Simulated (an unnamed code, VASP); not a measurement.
## Mo: VASP beside the unnamed code

```xyz
1
Lattice="-1.5891 1.5891 1.5891 1.5891 -1.5891 1.5891 1.5891 1.5891 -1.5891" Properties=species:S:1:pos:R:3 pbc="T T T"
Mo    0.0000    0.0000    0.0000
```

Alike in both runs: functional PBE; k mesh 17 × 17 × 17; occupations fermi-dirac, width 0.5 eV; no spin polarisation.

The unnamed code relaxed the structure, and its values are those at the end. VASP's run is a single point on that final structure, the one shown.

|  | VASP | unnamed code |
| --- | --- | --- |
| version | VASP 6.6.1 | unnamed code |
| potentials or method | VASP PAW PBE potentials, release 64 (Mo_sv) | plane-wave PAW DFT |
| plane-wave cutoff (eV) | 500 | 420 |
| valence electrons in the cell | 14 | 14 |

|  | VASP | unnamed code | unnamed code less VASP |
| --- | --- | --- | --- |
| pressure (GPa) | 0.5 | 0.0 | -0.49 |

Time and hardware:

|  | VASP | unnamed code |
| --- | --- | --- |
| wall time | not given | 1.6 s |
| run on | 1 core | 8 threads |
| processor | Intel Xeon 6975P-C (Granite Rapids) | Intel Xeon Platinum 8259CL (Skylake/Cascade Lake) |
| launch command | `mpirun -np 1 vasp_std > vasp.out` | `dft run input.yaml --threads 8 --pin off --max-ram 18841MiB --backend cpu --events-out ev --progress --plain --runs-dir out` |

Each run was timed once on a shared host, so it is rough. The unnamed code's time covers its whole relaxation, of 5 steps. The unnamed code was a development build.
